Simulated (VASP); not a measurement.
**Be2S: single point with PBE**

Crystal: Be2S.

```
CELL_PARAMETERS angstrom
4.57795 0.00000 0.00000
-2.28897 3.96462 0.00000
0.00000 0.00000 5.76815
ATOMIC_POSITIONS crystal
Be 0.00000 0.00000 0.32259
Be 0.00000 0.00000 0.67741
S 0.00000 0.00000 0.00000
```

The cell was generated, and may not be a known phase.

```yaml
Program: VASP 6.6.1
Task: single point
Functional: PBE
Potentials_or_basis: VASP PAW PBE potentials, release 64 (Be, S)
Cutoff: 600 eV
k_mesh: 7 × 7 × 4
Occupations: gaussian, width 0.2 eV
Spin: no spin polarisation
```

```yaml
Pressure: 0.1 GPa
Largest_force: 0.011 eV/Å
Band_gap_on_the_k_mesh: 2.23 eV (least direct gap 2.26 eV)
```

Forces on the atoms (eV/Å):
```
Be   0.000  0.000 -0.011
Be   0.000  0.000  0.011
S    0.000  0.000  0.000
```

Stress tensor (GPa, compression positive):
```
 0.22  0.00  0.00
 0.00  0.22  0.00
 0.00  0.00 -0.09
```

Levels at points of the mesh, in eV from the valence-band top:
```csv
k point,band 2,band 3,band 4,band 5,band 6,band 7,band 8,band 9
"(0.00, 0.00, 0.00)",-3.67,-1.15,-0.24,-0.24,5.85,5.85,6.05,6.48
"(0.00, 0.00, 0.50)",-3.90,-0.55,-0.13,-0.13,4.19,4.19,4.67,7.09
```

It took 40 s on 1 thread of Intel(R) Xeon(R) Processor (Emerald Rapids), with other jobs on the host, peak memory 0.26 GiB.

Caveat: this functional lacks dispersion, which binds layers or chains, so the pressure and a relaxed spacing across them are unreliable. A k mesh can miss the band edges.
